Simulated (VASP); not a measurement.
# Ge (P6/mmm) in VASP: notebook

The runs below take Ge through relaxation of shape and atoms at fixed volume, with PBE.

All numbers are computed with VASP 6.6.1; they aren't measurements. Logs are shortened: lines on timing, memory, paths and dates and some standing lists are left out, and cuts for length are marked.

### Step 1. The cell of the first run

Symmetry: P6/mmm, No. 191, hexagonal system. Conventional cell: a = 2.402 Å, b = 2.402 Å, c = 2.251 Å, α = 90.00°, β = 90.00°, γ = 120.00°. Ge (site symmetry 6/mmm) has 8 Ge at 2.25 to 2.40 Å within 3.0 Å.

This isn't the form of Ge at room conditions, which is diamond.

### Step 2. Relaxation of shape and atoms at fixed volume, PBE

File INCAR:

```
SYSTEM = Ge
ALGO = Normal
EDIFF = 1E-7
EDIFFG = -0.005
ENCUT = 500
GGA = PE
GGA_COMPAT = .FALSE.
IBRION = 2
ISIF = 4
ISMEAR = -1
LASPH = .TRUE.
LCHARG = .FALSE.
LREAL = .FALSE.
LWAVE = .FALSE.
NELM = 120
NELMIN = 4
NSW = 50
PREC = Accurate
SIGMA = 0.1
```

File KPOINTS:

```
k-points
0
G
  17 17 15
  0 0 0
```

File POSCAR:

```
Ge
1.0
    2.4019010066      0.0000000000      0.0000000000
   -1.2009505033      2.0801072891      0.0000000000
    0.0000000000      0.0000000000      2.2509489307
Ge
1
Direct
    0.0000000000      0.0000000000      0.0000000000
```

Potentials or basis: VASP PAW PBE potentials, release 64 (Ge_d).

Started as:

```console
> cat potpaw_PBE.64/Ge_d/POTCAR > POTCAR
> mpirun -np 1 vasp_std > vasp.out
```

OUTCAR:

```text
SYSTEM = Ge
   EDIFF = 1E-7
   EDIFFG = -0.005
   ENCUT = 500
   GGA = PE
   IBRION = 2
   ISIF = 4
   ISMEAR = -1
   LASPH = .TRUE.
   LREAL = .FALSE.
   NELM = 120
   NELMIN = 4
   NSW = 50
   PREC = Accurate

 ion  position               nearest neighbor table
   1  0.000  0.000  0.000-

  LATTYP: Found a hexagonal cell.
 ALAT       =     2.4019010066
 C/A-ratio  =     0.9371530819

  Lattice vectors:

 A1 = (   2.4019010066,   0.0000000000,   0.0000000000)
 A2 = (  -1.2009505033,   2.0801072891,   0.0000000000)
 A3 = (   0.0000000000,   0.0000000000,   2.2509489307)

Analysis of symmetry for initial positions (statically):
=====================================================================
 Subroutine PRICEL returns:
 Original cell was already a primitive cell.

 Routine SETGRP: Setting up the symmetry group for a
 hexagonal supercell.

 Subroutine GETGRP returns: Found 24 space group operations
 (whereof 24 operations were pure point group operations)
 out of a pool of 24 trial point group operations.

The static configuration has the point symmetry D_6h.

Analysis of symmetry for dynamics (positions and initial velocities):
=====================================================================
 Subroutine PRICEL returns:
 Original cell was already a primitive cell.

 Routine SETGRP: Setting up the symmetry group for a
 hexagonal supercell.

 Subroutine GETGRP returns: Found 24 space group operations
 (whereof 24 operations were pure point group operations)
 out of a pool of 24 trial point group operations.

The dynamic configuration has the point symmetry D_6h.

 Subroutine INISYM returns: Found 24 space group operations
 (whereof 24 operations are pure point group operations),
 and found     1 'primitive' translations

----------------------------------------------------------------------------------------

                                     Primitive cell

  volume of cell :      11.2462

  direct lattice vectors                    reciprocal lattice vectors
     2.401901007  0.000000000  0.000000000     0.416336892  0.240372217  0.000000000
    -1.200950503  2.080107289  0.000000000     0.000000000  0.480744433  0.000000000
     0.000000000  0.000000000  2.250948931     0.000000000  0.000000000  0.444257080

  length of vectors
     2.401901007  2.401901007  2.250948931     0.480744433  0.480744433  0.444257080

  position of ions in fractional coordinates (direct lattice)
     0.000000000  0.000000000  0.000000000

  ion indices of the primitive-cell ions
   primitive index   ion index
                 1           1

----------------------------------------------------------------------------------------

 KPOINTS: k-points

Automatic generation of k-mesh.
 Grid dimensions read from file:
 generate k-points for:   17   17   15

 Generating k-lattice:

  Cartesian coordinates                     Fractional coordinates (reciprocal lattice)
     0.024490405  0.014139542  0.000000000     0.058823529 -0.000000000  0.000000000
     0.000000000  0.028279084  0.000000000     0.000000000  0.058823529  0.000000000
     0.000000000  0.000000000  0.029617139     0.000000000  0.000000000  0.066666667

  Length of vectors
     0.028279084  0.028279084  0.029617139

  Shift w.r.t. Gamma in fractional coordinates (k-lattice)
     0.000000000  0.000000000  0.000000000

 Subroutine IBZKPT returns following result:
 ===========================================

 Found    264 irreducible k-points:

 Following reciprocal coordinates:
            Coordinates               Weight
  0.000000  0.000000  0.000000      1.000000
  0.058824 -0.000000  0.000000      6.000000
  0.117647 -0.000000  0.000000      6.000000
  0.176471 -0.000000  0.000000      6.000000
  0.235294 -0.000000  0.000000      6.000000
  0.294118 -0.000000  0.000000      6.000000
[... 16 lines left out ...]
  0.411765  0.117647  0.000000     12.000000
  0.176471  0.176471  0.000000      6.000000
 [... further k-points ...]
   k-points           NKPTS =    264   k-points in BZ     NKDIM =    264   number of bands    NBANDS=     11
   number of dos      NEDOS =    301   number of ions     NIONS =      1
   total plane-waves  NPLWV =   5184
   dimension x,y,z NGX =    18 NGY =   18 NGZ =   16
   dimension x,y,z NGXF=    36 NGYF=   36 NGZF=   32
   ions per type =               1
   NGX,Y,Z   is equivalent  to a cutoff of  12.46, 12.46, 11.82 a.u.
   NGXF,Y,Z  is equivalent  to a cutoff of  24.92, 24.92, 23.63 a.u.
 SYSTEM =  Ge
   PREC   = accura    normal or accurate (medium, high low for compatibility)
   ISTART =      0    job   : 0-new  1-cont  2-samecut
   ICHARG =      2    charge: 1-file 2-atom 10-const
   ISPIN  =      1    spin polarized calculation?
   LNONCOLLINEAR =      F non collinear calculations
   LSORBIT =      F    spin-orbit coupling
   LASPH  =      T    aspherical Exc in radial PAW
   ENCUT  =  500.0 eV  36.75 Ry    6.06 a.u.   4.38  4.38  4.10*2*pi/ulx,y,z
   NELM   =    120;   NELMIN=  4; NELMDL= -5     # of ELM steps
   EDIFF  = 0.1E-06   stopping-criterion for ELM
   LREAL  =      F    real-space projection
   EDIFFG = -.5E-02   stopping-criterion for IOM
   NSW    =     50    number of steps for IOM
   IBRION =      2    ionic relax: 0-MD 1-quasi-New 2-CG
   NFREE  =      1    steps in history (QN), initial steepest desc. (CG)
   ISIF   =      4    stress and relaxation
   ISYM   =      2    0-nonsym 1-usesym 2-fastsym
   POTIM  = 0.5000    time-step for ionic-motion
   TEBEG  =    0.0;   TEEND  =   0.0 temperature during run
   PSTRESS=    0.0 pullay stress
   NELECT =      14.0000    total number of electrons
   NUPDOWN=      -1.0000    fix difference up-down
   EMIN   =  10.00;   EMAX   =-10.00  energy-range for DOS
   EFERMI =   0.00;   METHOD = LEGACY
   ISMEAR =    -1;   SIGMA  =   0.10  broadening in eV -4-tet -1-fermi 0-gaus
   EFERMI_NEDOS =   21; number of points for ismear=-14 and -15
   IALGO  =     38    algorithm
   IMIX   =      4    mixing-type and parameters
     AMIX     =   0.40;   BMIX     =  1.00
     AMIX_MAG =   1.60;   BMIX_MAG =  1.00
  volume/ion in A,a.u.               =      11.25        75.89
  Fermi-wavevector in a.u.,A,eV,Ry     =   1.761092  3.327981 42.197716  3.101445
  Thomas-Fermi vector in A             =   2.829729
   LORBIT       =      0    0 simple, 1 ext, 2 COOP (PROOUT), +10 PAW based schemes
   GGA     = PE    functional components
   LHFCALC =     F    Hartree Fock is set to
   AEXX    =    0.0000 exact exchange contribution
   IVDW    =     0    specifies the selected vdW correction
   LEPSILON=     F    determine dielectric tensor
   LRPA    =     F    only Hartree local field effects (RPA)
 conjugate gradient relaxation of ions
 non-spin polarized calculation
  energy-cutoff  :      500.00
  volume of cell :       11.25
 maximum number of plane-waves:       300
 NGX is ok and might be reduce to    18

--------------------------------------- Ionic step        1  -------------------------------------------

 number of electron      14.0000024 magnetization

 Free energy of the ion-electron system (eV)
  ---------------------------------------------------
  ext. energy  EPLUGINS =         0.00000000
  ---------------------------------------------------
  free energy    TOTEN  =        -2.34662520 eV

  energy without entropy =       -2.33846171  energy(sigma->0) =       -2.34254346

------------------------ aborting loop because EDIFF is reached ----------------------------------------

  FORCE on cell =-STRESS in cart. coord.  units (eV):
  Direction    XX          YY          ZZ          XY          YZ          ZX
  --------------------------------------------------------------------------------------
  -------------------------------------------------------------------------------------
  Total        8.9599767      8.9599767      8.7189252      0.0000000      0.0000000      0.0000000
  in kB     1276.4710784   1276.4710784   1242.1300020      0.0000000      0.0000000      0.0000000
  external PRESSURE =    1265.0240529 kB  Pullay stress =       0.0000000 kB

 VOLUME and BASIS-vectors are now :
 -----------------------------------------------------------------------------
  energy-cutoff  :      500.00
  volume of cell :       11.25
      direct lattice vectors                 reciprocal lattice vectors
     2.401901007  0.000000000  0.000000000     0.416336892  0.240372217  0.000000000
    -1.200950503  2.080107289  0.000000000     0.000000000  0.480744433  0.000000000
     0.000000000  0.000000000  2.250948931     0.000000000  0.000000000  0.444257080
[... 36 lines left out ...]
 POSITION                                       TOTAL-FORCE (eV/Angst)
 -----------------------------------------------------------------------------------
      2.41125      0.00000      0.00000        -0.000000      0.000000      0.000000
 -----------------------------------------------------------------------------------
    total drift:                                0.000000      0.000000      0.000000

  FREE ENERGIE OF THE ION-ELECTRON SYSTEM (eV)
  ---------------------------------------------------
  free  energy   TOTEN  =        -2.3451040388 eV

  energy  without entropy=       -2.3370639744  energy(sigma->0) =       -2.34108401

--------------------------------------- Ionic step        3  -------------------------------------------

 number of electron      14.0000025 magnetization

 Free energy of the ion-electron system (eV)
  ---------------------------------------------------
  ext. energy  EPLUGINS =         0.00000000
  ---------------------------------------------------
  free energy    TOTEN  =        -2.34688390 eV

  energy without entropy =       -2.33882272  energy(sigma->0) =       -2.34285331

 E-fermi :  14.0607     XC(G=0): -14.1103

 val. band max:       14.0320428531   @ k =   0.2941   0.1765   0.0667
 cond. band min:      14.1378991217   @ k =   0.3529   0.1765   0.4667
 fundamental gap:      0.1058562686
 Fermi energy:        14.0606600657

 k-point     1 :       0.0000    0.0000    0.0000
  band No.  band energies     occupation
      1     -12.1787      2.00000
      2     -11.7103      2.00000
      3     -11.7103      2.00000
      4     -11.1729      2.00000
      5     -11.1729      2.00000
      6      -4.9439      2.00000
      7      23.7877      0.00000
      8      26.9535      0.00000
      9      27.4175      0.00000
     10      27.4175      0.00000
     11      31.1583      0.00000

 k-point     2 :       0.0588   -0.0000    0.0000
  band No.  band energies     occupation
      1     -12.1696      2.00000
      2     -11.7163      2.00000
      3     -11.6932      2.00000
      4     -11.1809      2.00000
      5     -11.1747      2.00000
      6      -4.8207      2.00000
      7      23.9253      0.00000
      8      25.3233      0.00000
      9      26.6661      0.00000
     10      27.6107      0.00000
     11      29.7076      0.00000
[... 295 lines left out ...]
 k-point    24 :       0.1765    0.1765    0.0000
  band No.  band energies     occupation
      1     -12.0175      2.00000
      2     -11.7885      2.00000
      3     -11.4176      2.00000
      4     -11.3183      2.00000
      5     -11.2226      2.00000
      6      -1.5477      2.00000
      7      14.7699      0.00166
      8      15.8569      0.00000
      9      27.3721      0.00000
     10      30.3124      0.00000
     11      32.7349      0.00000

 [... further k-points ...]
[... 5 lines left out ...]
  --------------------------------------------------------------------------------------
  -------------------------------------------------------------------------------------
  Total        8.8845279      8.8845279      8.8808425      0.0000000      0.0000000      0.0000000
  in kB     1265.7223728   1265.7223728   1265.1973294      0.0000000      0.0000000      0.0000000
  external PRESSURE =    1265.5473584 kB  Pullay stress =       0.0000000 kB

 VOLUME and BASIS-vectors are now :
 -----------------------------------------------------------------------------
  energy-cutoff  :      500.00
  volume of cell :       11.25
      direct lattice vectors                 reciprocal lattice vectors
     2.404460063  0.000000000  0.000000000     0.415893786  0.240116390  0.000000000
    -1.202230032  2.082323497 -0.000000000     0.000000000  0.480232779 -0.000000000
    -0.000000000  0.000000000  2.246160129    -0.000000000  0.000000000  0.445204234

 POSITION                                       TOTAL-FORCE (eV/Angst)
 -----------------------------------------------------------------------------------
     -0.00000      0.00000      2.24616        -0.000000      0.000000      0.000000
 -----------------------------------------------------------------------------------
    total drift:                                0.000000      0.000000      0.000000

  FREE ENERGIE OF THE ION-ELECTRON SYSTEM (eV)
  ---------------------------------------------------
  free  energy   TOTEN  =        -2.3468838956 eV

  energy  without entropy=       -2.3388227156  energy(sigma->0) =       -2.34285331

 reached required accuracy - stopping structural energy minimisation
```

Wall time 45 s (1 thread of Intel Xeon 8481C, shared host); peak memory 0.14 GiB.

What came out:

| Property | Result |
| --- | --- |
| Free energy | -2.3469 eV |
| Energy gained by relaxing | 0.3 meV/atom |
| Ionic steps | 3 |
| Pressure after relaxing | 126.6 GPa |
| Band gap on the k mesh | zero (bands 7 and 8 overlap by 15.20 eV) |

Step by step:
```
step  energy change (eV)  largest force (eV/Å)  pressure (GPa)  volume (Å³)
   1              0.0000                0.0000          126.50        11.25
   2              0.0015                0.0000          126.68        11.25
   3             -0.0003                0.0000          126.55        11.25
```

Final structure:
```
Ge
1.0
     2.40446    0.00000    0.00000
    -1.20223    2.08232    0.00000
     0.00000    0.00000    2.24616
Ge
1
Direct
  0.00000 0.00000 0.00000
```

### Step 3. Relaxation of shape and atoms at fixed volume, PBE

This run uses another cell than the first one, of 15.12 Å³/atom.

File INCAR:

```
PREC = Accurate ; ENCUT = 500
EDIFF = 1E-7 ; ISMEAR = -1
SIGMA = 0.1 ; LREAL = F
LASPH = T ; NELM = 120
ALGO = Normal ; ISIF = 4
LWAVE = F ; LCHARG = F
GGA = PE ; IBRION = 2
NSW = 50 ; EDIFFG = -0.005
GGA_COMPAT = F ; NELMIN = 4
```

File KPOINTS:

```
Automatic mesh
0
Gamma
  17 17 15
```

File POSCAR:

```
Ge
1.0
    2.6512090519      0.0000000000      0.0000000000
   -1.3256045259      2.2960143897      0.0000000000
    0.0000000000      0.0000000000      2.4845887337
Ge
1
Direct
    0.0000000000      0.0000000000      0.0000000000
```

Potentials or basis: VASP PAW PBE potentials, release 64 (Ge_d).

Started as:

```console
> cat potpaw_PBE.64/Ge_d/POTCAR > POTCAR
> mpirun -np 1 vasp_std > vasp.out
```

Run time: 65 s. Hardware: 1 thread of Intel Xeon 8481C, shared host; peak memory 0.15 GiB.

The run converged. Its results:

```yaml
Free_energy: -3.9704 eV
Energy_gained_by_relaxing: 0.0 meV/atom
Ionic_steps: 3
Pressure_after_relaxing: 29.0 GPa
Band_gap_on_the_k_mesh: zero (bands 7 and 8 overlap by 11.84 eV)
```

Final structure:
```yaml
crystal:
  lattice:
    - [2.65214, 0.00000, 0.00000]
    - [-1.32607, 2.29682, 0.00000]
    - [0.00000, 0.00000, 2.48285]
  atoms:
    - { symbol: Ge, position: [0.00000, 0.00000, 0.00000] }
```

Levels at points of the mesh, in eV from the Fermi level:
```csv
k point,band 5,band 6,band 7,band 8,band 9,band 10
"(0.00, 0.00, 0.00)",-24.73,-15.35,7.92,10.27,10.27,11.20
```

(Continued in part 2 of 2.)

The gap in the log of VASP goes by the Fermi energy; the results here count the filled bands.